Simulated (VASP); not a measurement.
Input of a VASP 6.6.1 run:

The input INCAR:

```
SYSTEM = ZnCu3
PREC = Accurate
ENCUT = 600
EDIFF = 1E-6
ISMEAR = 0
SIGMA = 0.1
LREAL = .False.
LASPH = .True.
NELM = 120
ALGO = Normal
ISIF = 2
LWAVE = .False.
LCHARG = .False.
GGA = PE
NBANDS = 55
GGA_COMPAT = .False.
```

KPOINTS

```
Automatic mesh
0
Gamma
  8 8 8
  0 0 0
```

POSCAR

```
ZnCu3
1.0
    4.6737535597      0.0000000000      0.0000000000
    0.0000000000      4.6737535597      0.0000000000
    0.0000000000      0.0000000000      4.6737535597
Zn Cu
2 6
Direct
    0.0000000000      0.0000000000      0.0000000000
    0.5000000000      0.5000000000      0.5000000000
    0.0000000000      0.5000000000      0.2500000000
    0.0000000000      0.5000000000      0.7500000000
    0.2500000000      0.0000000000      0.5000000000
    0.7500000000      0.0000000000      0.5000000000
    0.5000000000      0.7500000000      0.0000000000
    0.5000000000      0.2500000000      0.0000000000
```

Potentials or basis: VASP PAW PBE potentials, release 64 (Zn, Cu).

Command:

```sh
$ cat potpaw_PBE.64/Zn/POTCAR potpaw_PBE.64/Cu/POTCAR > POTCAR
$ mpirun -np 1 vasp_std > vasp.out
```

(1) Estimate the pressure.

(2) Predict the band gap on the k mesh.

Results:

(1) 0.7 GPa.

(2) zero (band 45 reaches 7.15 eV, above the bottom of band 46 at 4.56 eV).

The PBE single point behind this (8 atoms in its input) took 4.4 min of wall time on one MPI rank of Intel Xeon Platinum 8375C (Ice Lake). The host was shared with other jobs.
